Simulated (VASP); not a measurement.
# Mg2Cl (P3_121) in VASP: notebook

Runs on Mg2Cl. Level: PBE. Tasks: single point, relaxation of cell and atoms.

Everything below comes from runs of VASP 6.6.1. Logs are shortened: lines on timing, memory, paths and dates and some standing lists are left out, and cuts for length are marked.

**1. The cell of the first run**

Symmetry: P3_121, No. 152, trigonal system. Conventional cell: a = 6.294 Å, b = 6.294 Å, c = 6.430 Å, α = 90.00°, β = 90.00°, γ = 120.00°. Mg (site symmetry 1) has 4 Cl at 2.62 to 3.61 Å and 6 Mg at 2.97 to 3.49 Å within 3.7 Å. Cl (site symmetry 2) has 10 Mg at 2.62 to 3.90 Å and 4 Cl at 3.81 Å within 4.0 Å.

**2. Single point, PBE**

File INCAR:

```
ALGO = Normal ; EDIFF = 1E-6
ENCUT = 520 ; GGA = PE
ISIF = 2 ; ISMEAR = 0
LASPH = T ; LCHARG = T
LELF = T ; LREAL = F
LVHAR = T ; LWAVE = F
NBANDS = 26 ; NELM = 100
PREC = Accurate ; SIGMA = 0.1
```

File KPOINTS:

```
k-points
0
Gamma
  6 6 6
```

File POSCAR:

```
Mg2Cl
1.0
    6.2937544940      0.0000000000      0.0000000000
   -3.1468772470      5.4505512770      0.0000000000
    0.0000000000      0.0000000000      6.4298310435
Mg Cl
6 3
Direct
    0.2075903088      0.3755522048      0.3167999204
    0.6244477952      0.8320381040      0.6501332537
    0.1679618960      0.7924096912      0.9834665871
    0.3755522048      0.2075903088      0.6832000796
    0.8320381040      0.6244477952      0.3498667463
    0.7924096912      0.1679618960      0.0165334129
    0.4921489477      0.0000000000      0.3333333333
    0.0000000000      0.4921489477      0.6666666667
    0.5078510523      0.5078510523      0.0000000000
```

Potentials or basis: VASP PAW PBE potentials, release 64 (Mg, Cl).

On the command line:

```
> cat potpaw_PBE.64/Mg/POTCAR potpaw_PBE.64/Cl/POTCAR > POTCAR
> mpirun -np 1 vasp_std > vasp.out
```

OUTCAR:

```text
EDIFF = 1E-6
   ENCUT = 520
   GGA = PE
   ISIF = 2
   ISMEAR = 0
   LASPH = T
   LREAL = F
   NELM = 100
   PREC = Accurate

 ion  position               nearest neighbor table
   1  0.208  0.376  0.317-   9 2.62   8 2.87   6 2.97   4 2.98   5 3.43   5 3.43   3 3.49   2 3.49

   2  0.624  0.832  0.650-   7 2.62   9 2.87   5 2.97   6 2.98   4 3.43   4 3.43   1 3.49   3 3.49

   3  0.168  0.792  0.983-   8 2.62   7 2.87   4 2.97   5 2.98   6 3.43   6 3.43   1 3.49   2 3.49

   4  0.376  0.208  0.683-   9 2.62   7 2.87   3 2.97   1 2.98   2 3.43   2 3.43   6 3.49   5 3.49

   5  0.832  0.624  0.350-   8 2.62   9 2.87   2 2.97   3 2.98   1 3.43   1 3.43   4 3.49   6 3.49

   6  0.792  0.168  0.017-   7 2.62   8 2.87   1 2.97   2 2.98   3 3.43   3 3.43   4 3.49   5 3.49

   7  0.492  0.000  0.333-   6 2.62   2 2.62   3 2.87   4 2.87
   8  0.000  0.492  0.667-   5 2.62   3 2.62   6 2.87   1 2.87
   9  0.508  0.508  0.000-   1 2.62   4 2.62   5 2.87   2 2.87

  LATTYP: Found a hexagonal cell.
 ALAT       =     6.2937544940
 C/A-ratio  =     1.0216208862

  Lattice vectors:

 A1 = (   6.2937544940,   0.0000000000,   0.0000000000)
 A2 = (  -3.1468772470,   5.4505512770,   0.0000000000)
 A3 = (   0.0000000000,   0.0000000000,   6.4298310435)

Analysis of symmetry for initial positions (statically):
=====================================================================
 Subroutine PRICEL returns:
 Original cell was already a primitive cell.

 Routine SETGRP: Setting up the symmetry group for a
 hexagonal supercell.

 Subroutine GETGRP returns: Found  6 space group operations
 (whereof  2 operations were pure point group operations)
 out of a pool of 24 trial point group operations.

The static configuration has the point symmetry C_2 .
 The point group associated with its full space group is D_3 .

Analysis of symmetry for dynamics (positions and initial velocities):
=====================================================================
 Subroutine PRICEL returns:
 Original cell was already a primitive cell.

 Routine SETGRP: Setting up the symmetry group for a
 hexagonal supercell.

 Subroutine GETGRP returns: Found  6 space group operations
 (whereof  2 operations were pure point group operations)
 out of a pool of 24 trial point group operations.

The dynamic configuration has the point symmetry C_2 .
 The point group associated with its full space group is D_3 .

 Subroutine INISYM returns: Found  6 space group operations
 (whereof  2 operations are pure point group operations),
 and found     1 'primitive' translations

----------------------------------------------------------------------------------------

                                     Primitive cell

  volume of cell :     220.5717

  direct lattice vectors                    reciprocal lattice vectors
     6.293754494  0.000000000  0.000000000     0.158887672  0.091733840  0.000000000
    -3.146877247  5.450551277  0.000000000     0.000000000  0.183467680  0.000000000
     0.000000000  0.000000000  6.429831044     0.000000000  0.000000000  0.155525082

  length of vectors
     6.293754494  6.293754494  6.429831044     0.183467680  0.183467680  0.155525082

  position of ions in fractional coordinates (direct lattice)
     0.207590309  0.375552205  0.316799920
     0.624447795  0.832038104  0.650133254
     0.167961896  0.792409691  0.983466587
     0.375552205  0.207590309  0.683200080
     0.832038104  0.624447795  0.349866746
     0.792409691  0.167961896  0.016533413
     0.492148948  0.000000000  0.333333333
     0.000000000  0.492148948  0.666666667
     0.507851052  0.507851052  0.000000000

  ion indices of the primitive-cell ions
   primitive index   ion index
                 1           1
                 2           2
                 3           3
                 4           4
                 5           5
                 6           6
                 7           7
                 8           8
                 9           9

----------------------------------------------------------------------------------------

 KPOINTS: k-points

Automatic generation of k-mesh.
 Grid dimensions read from file:
 generate k-points for:    6    6    6

 Generating k-lattice:

  Cartesian coordinates                     Fractional coordinates (reciprocal lattice)
     0.026481279  0.015288973  0.000000000     0.166666667  0.000000000  0.000000000
     0.000000000  0.030577947  0.000000000     0.000000000  0.166666667  0.000000000
     0.000000000  0.000000000  0.025920847     0.000000000  0.000000000  0.166666667

  Length of vectors
     0.030577947  0.030577947  0.025920847

  Shift w.r.t. Gamma in fractional coordinates (k-lattice)
     0.000000000  0.000000000  0.000000000

 Subroutine IBZKPT returns following result:
 ===========================================

 Found     34 irreducible k-points:

 Following reciprocal coordinates:
            Coordinates               Weight
  0.000000  0.000000  0.000000      1.000000
  0.166667  0.000000  0.000000      6.000000
  0.333333  0.000000  0.000000      6.000000
  0.500000  0.000000  0.000000      3.000000
  0.166667  0.166667  0.000000      6.000000
  0.333333  0.166667  0.000000     12.000000
[... 16 lines left out ...]
  0.500000  0.000000  0.333333      6.000000
  0.166667  0.166667  0.333333     12.000000
 [... further k-points ...]
   k-points           NKPTS =     34   k-points in BZ     NKDIM =     34   number of bands    NBANDS=     26
   number of dos      NEDOS =    301   number of ions     NIONS =      9
   total plane-waves  NPLWV = 110592
   dimension x,y,z NGX =    48 NGY =   48 NGZ =   48
   dimension x,y,z NGXF=    96 NGYF=   96 NGZF=   96
   ions per type =               6   3
   NGX,Y,Z   is equivalent  to a cutoff of  12.68, 12.68, 12.41 a.u.
   NGXF,Y,Z  is equivalent  to a cutoff of  25.36, 25.36, 24.82 a.u.
 SYSTEM =  unknown system
   PREC   = accura    normal or accurate (medium, high low for compatibility)
   ISTART =      0    job   : 0-new  1-cont  2-samecut
   ICHARG =      2    charge: 1-file 2-atom 10-const
   ISPIN  =      1    spin polarized calculation?
   LNONCOLLINEAR =      F non collinear calculations
   LSORBIT =      F    spin-orbit coupling
   LASPH  =      T    aspherical Exc in radial PAW
   ENCUT  =  520.0 eV  38.22 Ry    6.18 a.u.  11.70 11.70 11.96*2*pi/ulx,y,z
   NELM   =    100;   NELMIN=  2; NELMDL= -5     # of ELM steps
   EDIFF  = 0.1E-05   stopping-criterion for ELM
   LREAL  =      F    real-space projection
   EDIFFG = 0.1E-04   stopping-criterion for IOM
   NSW    =      0    number of steps for IOM
   IBRION =     -1    ionic relax: 0-MD 1-quasi-New 2-CG
   NFREE  =      0    steps in history (QN), initial steepest desc. (CG)
   ISIF   =      2    stress and relaxation
   ISYM   =      2    0-nonsym 1-usesym 2-fastsym
   POTIM  = 0.5000    time-step for ionic-motion
   TEBEG  =    0.0;   TEEND  =   0.0 temperature during run
   PSTRESS=    0.0 pullay stress
   NELECT =      33.0000    total number of electrons
   NUPDOWN=      -1.0000    fix difference up-down
   EMIN   =  10.00;   EMAX   =-10.00  energy-range for DOS
   EFERMI =   0.00;   METHOD = LEGACY
   ISMEAR =     0;   SIGMA  =   0.10  broadening in eV -4-tet -1-fermi 0-gaus
   EFERMI_NEDOS =   21; number of points for ismear=-14 and -15
   IALGO  =     38    algorithm
   IMIX   =      4    mixing-type and parameters
     AMIX     =   0.40;   BMIX     =  1.00
     AMIX_MAG =   1.60;   BMIX_MAG =  1.00
  volume/ion in A,a.u.               =      24.51       165.39
  Fermi-wavevector in a.u.,A,eV,Ry     =   0.869086  1.642335 10.276629  0.755311
  Thomas-Fermi vector in A             =   1.987858
   LORBIT       =      0    0 simple, 1 ext, 2 COOP (PROOUT), +10 PAW based schemes
   GGA     = PE    functional components
   LHFCALC =     F    Hartree Fock is set to
   AEXX    =    0.0000 exact exchange contribution
   IVDW    =     0    specifies the selected vdW correction
   LEPSILON=     F    determine dielectric tensor
   LRPA    =     F    only Hartree local field effects (RPA)
 non-spin polarized calculation
 Gauss-broadening in eV      SIGMA  =   0.10
  energy-cutoff  :      520.00
  volume of cell :      220.57
 maximum number of plane-waves:      5972
 NGX is ok and might be reduce to    48

 number of electron      33.0000000 magnetization

 Free energy of the ion-electron system (eV)
  ---------------------------------------------------
  ext. energy  EPLUGINS =         0.00000000
  ---------------------------------------------------
  free energy    TOTEN  =       -18.96397243 eV

  energy without entropy =      -18.95119232  energy(sigma->0) =      -18.95758238

 E-fermi :   3.1854     XC(G=0):  -8.3361

 val. band max:        3.0996039070   @ k =   0.1667   0.1667   0.3333
 cond. band min:       3.2292525725   @ k =   0.5000   0.0000   0.5000
 fundamental gap:      0.1296486656
 Fermi energy:         3.1854004406

 k-point     1 :       0.0000    0.0000    0.0000
  band No.  band energies     occupation
      1     -13.9189      2.00000
      2     -13.6512      2.00000
      3     -13.6512      2.00000
      4      -3.1157      2.00000
      5      -3.1157      2.00000
      6      -3.0511      2.00000
[... 18 lines left out ...]
     25       7.1210      0.00000
     26       7.1210      0.00000

 k-point     2 :       0.1667    0.0000    0.0000
  band No.  band energies     occupation
      1     -13.9025      2.00000
      2     -13.6667      2.00000
      3     -13.6516      2.00000
      4      -3.2425      2.00000
      5      -3.1179      2.00000
      6      -2.9233      2.00000
[... 18 lines left out ...]
     25       7.0645      0.00000
     26       7.2114      0.00000

 k-point     3 :       0.3333    0.0000    0.0000
  band No.  band energies     occupation
      1     -13.8603      2.00000
      2     -13.7073      2.00000
      3     -13.6523      2.00000
      4      -3.3134      2.00000
      5      -3.1012      2.00000
      6      -2.8921      2.00000
[... 18 lines left out ...]
     25       6.9540      0.00000
     26       7.2135      0.00000

 k-point     4 :       0.5000    0.0000    0.0000
  band No.  band energies     occupation
      1     -13.8261      2.00000
      2     -13.7407      2.00000
      3     -13.6527      2.00000
      4      -3.3130      2.00000
      5      -3.0799      2.00000
      6      -3.0097      2.00000
[... 18 lines left out ...]
     25       7.1900      0.00000
     26       7.2634      0.00000

 k-point     5 :       0.1667    0.1667    0.0000
  band No.  band energies     occupation
      1     -13.8728      2.00000
      2     -13.6950      2.00000
      3     -13.6524      2.00000
      4      -3.2909      2.00000
      5      -3.1271      2.00000
      6      -2.8830      2.00000
[... 18 lines left out ...]
     25       6.9571      0.00000
     26       7.0569      0.00000

 k-point     6 :       0.3333    0.1667    0.0000
  band No.  band energies     occupation
      1     -13.8268      2.00000
      2     -13.7392      2.00000
      3     -13.6535      2.00000
      4      -3.2825      2.00000
      5      -3.1042      2.00000
      6      -2.9876      2.00000
[... 427 lines left out ...]
 k-point    21 :       0.3333    0.0000    0.3333
  band No.  band energies     occupation
      1     -13.8306      2.00000
      2     -13.7478      2.00000
      3     -13.6390      2.00000
      4      -3.5476      2.00000
      5      -3.4028      2.00000
      6      -3.0245      2.00000
[... 18 lines left out ...]
     25       6.7480      0.00000
     26       6.7796      0.00000

 k-point    22 :       0.0000    0.3333    0.3333
  band No.  band energies     occupation
      1     -13.8304      2.00000
      2     -13.7481      2.00000
      3     -13.6389      2.00000
      4      -3.5601      2.00000
      5      -3.3901      2.00000
      6      -3.0163      2.00000
[... 18 lines left out ...]
     25       6.6739      0.00000
     26       6.7612      0.00000

 k-point    23 :       0.5000    0.0000    0.3333
  band No.  band energies     occupation
      1     -13.8148      2.00000
      2     -13.7394      2.00000
      3     -13.6624      2.00000
      4      -3.5882      2.00000
      5      -3.5058      2.00000
      6      -3.0413      2.00000
[... 18 lines left out ...]
     25       6.7964      0.00000
     26       7.0724      0.00000

 k-point    24 :       0.1667    0.1667    0.3333
  band No.  band energies     occupation
      1     -13.8378      2.00000
      2     -13.7506      2.00000
      3     -13.6295      2.00000
      4      -3.5273      2.00000
      5      -3.3429      2.00000
      6      -3.0182      2.00000
[... 18 lines left out ...]
     25       6.6316      0.00000
     26       6.9129      0.00000

 [... further k-points ...]

------------------------ aborting loop because EDIFF is reached ----------------------------------------

  FORCE on cell =-STRESS in cart. coord.  units (eV):
  Direction    XX          YY          ZZ          XY          YZ          ZX
  --------------------------------------------------------------------------------------
  -------------------------------------------------------------------------------------
  Total       -0.1210960     -0.1210960     -0.2108360      0.0000000      0.0000000      0.0000000
  in kB       -0.8796111     -0.8796111     -1.5314593      0.0000000      0.0000000      0.0000000
  external PRESSURE =      -1.0968938 kB  Pullay stress =       0.0000000 kB

 VOLUME and BASIS-vectors are now :
 -----------------------------------------------------------------------------
  energy-cutoff  :      520.00
  volume of cell :      220.57
      direct lattice vectors                 reciprocal lattice vectors
     6.293754494  0.000000000  0.000000000     0.158887672  0.091733840  0.000000000
    -3.146877247  5.450551277  0.000000000     0.000000000  0.183467680  0.000000000
     0.000000000  0.000000000  6.429831044     0.000000000  0.000000000  0.155525082

 POSITION                                       TOTAL-FORCE (eV/Angst)
 -----------------------------------------------------------------------------------
      0.12471      2.04697      2.03697         0.000140      0.003135     -0.002514
      1.31180      4.53507      4.18025        -0.002785     -0.001446     -0.002514
     -1.43651      4.31907      6.32352         0.002645     -0.001688     -0.002514
      1.71037      1.13148      4.39286         0.002645      0.001688      0.002514
      3.27158      3.40358      2.24958         0.000140     -0.003135      0.002514
      4.45868      0.91548      0.10631        -0.002785      0.001446      0.002514
      3.09746      0.00000      2.14328         0.004894     -0.000000     -0.000000
     -1.54873      2.68248      4.28655        -0.002447      0.004238     -0.000000
      1.59814      2.76807      0.00000        -0.002447     -0.004238     -0.000000
 -----------------------------------------------------------------------------------
    total drift:                                0.000000     -0.000000     -0.000000

  FREE ENERGIE OF THE ION-ELECTRON SYSTEM (eV)
  ---------------------------------------------------
  free  energy   TOTEN  =       -18.9639724318 eV

  energy  without entropy=      -18.9511923219  energy(sigma->0) =      -18.95758238
```

It took 5.8 min on 1 thread of Oxide Virtual Turin-like, shared host; peak memory 0.37 GiB.

What came out:

```yaml
Free_energy: -18.9640 eV
Pressure: -0.1 GPa
Largest_force: 0.005 eV/Å
Band_gap_on_the_k_mesh: zero (an odd number of electrons rules out a gap without spin polarisation)
```

Forces in eV/Å, atoms in the order of the input:
```
Mg   0.000  0.003 -0.003
Mg  -0.003 -0.001 -0.003
Mg   0.003 -0.002 -0.003
Mg   0.003  0.002  0.003
Mg   0.000 -0.003  0.003
Mg  -0.003  0.001  0.003
Cl   0.005  0.000  0.000
Cl  -0.002  0.004  0.000
Cl  -0.002 -0.004  0.000
```

Levels at points of the mesh, in eV from the Fermi level:
| k point | band 13 | band 14 | band 15 | band 16 | band 17 | band 18 | band 19 | band 20 |
| --- | --- | --- | --- | --- | --- | --- | --- | --- |
| (0.00, 0.00, 0.00) | -4.38 | -1.89 | -1.89 | -0.56 | 0.48 | 0.48 | 1.62 | 1.62 |
| (0.50, 0.00, 0.00) | -2.52 | -2.22 | -1.65 | -1.13 | 0.49 | 0.84 | 1.29 | 1.83 |
| (0.00, 0.00, 0.50) | -2.68 | -2.68 | -0.92 | -0.20 | 0.30 | 0.30 | 0.95 | 1.40 |
| (0.50, 0.00, 0.50) | -1.94 | -1.65 | -1.60 | -1.56 | 0.04 | 0.66 | 1.21 | 1.72 |

**3. Relaxation of cell and atoms, PBE**

This run uses another cell than the first one, of 26.26 Å³/atom.

File INCAR:

```
SYSTEM = Mg2Cl
PREC     = Accurate       ! precision mode
ENCUT    = 600            ! plane-wave cutoff, eV
EDIFF    = 1E-6           ! SCF threshold, eV
ISMEAR   = 0              ! smearing method
SIGMA    = 0.1            ! smearing width, eV
LREAL    = .FALSE.        ! projectors in reciprocal space
LASPH    = .TRUE.         ! aspherical terms in the spheres
NELM     = 80             ! most SCF steps
ALGO     = Normal         ! electronic algorithm
ISIF     = 3              ! what is computed and relaxed
LWAVE    = .FALSE.        ! write WAVECAR
LCHARG   = .FALSE.        ! write CHGCAR
GGA      = PE             ! functional
IBRION   = 2              ! ionic algorithm
NSW      = 90             ! ionic steps
EDIFFG   = -0.04          ! ionic threshold
```

File KPOINTS:

```
Automatic mesh
0
G
  3 3 4
  0 0 0
```

File POSCAR:

```
Mg2Cl
1.0
    6.2833823613      0.0000000000      0.0000000000
   -3.1416911806      5.4415687465      0.0000000000
    0.0000000000      0.0000000000      6.9126175595
Mg Cl
6 3
Direct
    0.4150000000      0.2720000000      0.2130000000
    0.7280000000      0.1430000000      0.5463333333
    0.8570000000      0.5850000000      0.8796666667
    0.2720000000      0.4150000000      0.7870000000
    0.1430000000      0.7280000000      0.4536666667
    0.5850000000      0.8570000000      0.1203333333
    0.4650000000      0.0000000000      0.3333333333
    0.0000000000      0.4650000000      0.6666666667
    0.5350000000      0.5350000000      0.0000000000
```

Potentials or basis: VASP PAW PBE potentials, release 64 (Mg, Cl).

On the command line:

```
> cat potpaw_PBE.64/Mg/POTCAR potpaw_PBE.64/Cl/POTCAR > POTCAR
> mpirun -np 1 vasp_std > vasp.out
```

Run time: 52 min. Hardware: 1 thread of Oxide Virtual Turin-like, shared host; peak memory 0.39 GiB.

The run converged. Its results:

| Item | Value |
| --- | --- |
| Free energy | -18.9114 eV |
| Relaxed volume | 31.89 Å³/atom |
| Relaxed cell | a = 7.358 Å, b = 7.358 Å, c = 6.122 Å, α = 90.00°, β = 90.00°, γ = 120.00° |
| Space group after relaxing (to 0.1 Å) | P3_121 (No. 152) |
| Pressure after relaxing | 0.0 GPa |
| Largest force after relaxing | 0.034 eV/Å |
| Band gap on the k mesh | zero (an odd number of electrons rules out a gap without spin polarisation) |

Forces in eV/Å, atoms in the order of the input:
```
Mg   0.018 -0.011  0.004
Mg   0.000  0.021  0.004
Mg  -0.018 -0.011  0.004
Mg  -0.018  0.011 -0.004
Mg   0.018  0.011 -0.004
Mg   0.000 -0.021 -0.004
Cl  -0.034  0.000  0.000
Cl   0.017 -0.029  0.000
Cl   0.017  0.029  0.000
```

Final structure:
```
Mg Cl
1.0
     7.35770    0.00000    0.00000
    -3.67885    6.37195    0.00000
     0.00000    0.00000    6.12206
Mg Cl
6 3
Direct
  0.22299 0.22492 0.25369
  0.77508 0.99807 0.58702
  0.00193 0.77701 0.92035
  0.22492 0.22299 0.74631
  0.99807 0.77508 0.41298
  0.77701 0.00193 0.07965
  0.51057 0.00000 0.33333
  0.00000 0.51057 0.66667
  0.48943 0.48943 0.00000
```

Levels at points of the mesh, in eV from the Fermi level:
| k point | band 14 | band 15 | band 16 | band 17 | band 18 | band 19 |
| --- | --- | --- | --- | --- | --- | --- |
| (0.00, 0.00, 0.00) | -1.31 | -1.31 | -0.39 | -0.39 | 0.15 | 0.80 |
| (0.00, 0.00, 0.50) | -3.72 | -0.97 | 0.12 | 0.12 | 1.34 | 1.39 |

Caveat: the k points lie up to 0.33 Å⁻¹ apart in the final cell, too coarse for converged energies and pressures of a metal; the volume moved by over 15 % at a fixed basis, so the end points are rough.

The gap in the log of VASP goes by the Fermi energy; the results here count the filled bands.